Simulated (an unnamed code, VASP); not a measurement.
Two plane-wave programs on La3Hf2C4

```
La Hf C
1.0
     6.35266    0.00000    0.00000
    -3.17633    5.50157    0.00000
     0.00000    0.00000    4.62839
La Hf C
3 2 4
Direct
  0.33333 0.66667 0.00000
  0.66667 0.33333 0.00000
  0.00000 0.00000 0.00000
  0.33333 0.66667 0.50000
  0.66667 0.33333 0.50000
  0.50000 0.00000 0.00000
  0.00000 0.50000 0.00000
  0.50000 0.50000 0.00000
  0.00000 0.00000 0.50000
```

Alike in both runs: task relaxation of cell and atoms; functional PBE; k mesh 3 × 3 × 4; occupations gaussian, width 0.1 eV; no spin polarisation.

|  | VASP | unnamed code |
| --- | --- | --- |
| version | VASP 6.6.1 | unnamed code |
| potentials or method | VASP PAW PBE potentials, release 64 (La, Hf_pv, C), cutoff 600 eV | scalar-relativistic, plane waves, PAW |
| valence electrons in the cell | 69 | 101 |

|  | VASP | unnamed code | unnamed code less VASP |
| --- | --- | --- | --- |
| gap on the k mesh at the Fermi level, each at its own relaxed structure (eV) | none | none | - |
| relaxed volume (Å³/atom) | 28.48 | 28.53 | +0.048 |
| relaxed cell length with the largest relative difference (Å) | 5.444 | 5.452 | +0.0076 |

A gap of «none» marks a metal or a gap that the smearing closes. VASP's potentials hold 69 valence electrons a cell and the unnamed code's 101, so a difference there can come from the potentials and not from the codes.

The k mesh is coarse, so the values compare programs but aren't converged. Neither program's run includes spin-orbit coupling. Noted on VASP's run: the volume moved by over 15 %.

How long it took:

|  | VASP | unnamed code |
| --- | --- | --- |
| wall time | not given | 200 s |
| run on | 1 core | 1 thread |
| processor | Intel Xeon Platinum 8488C (Sapphire Rapids) | Intel Xeon at 2.5 GHz (Skylake/Cascade Lake) |
| launch command | `mpirun -np 1 vasp_std > vasp.out` | `dft run input.yaml --threads 1 --pin off --max-ram 2560MiB --backend cpu --events-out ev --progress --plain --runs-dir out` |

Each time is that of a single run on a shared host, so it is rough. The unnamed code's time covers its whole relaxation, of 10 steps. The unnamed code was a development build.
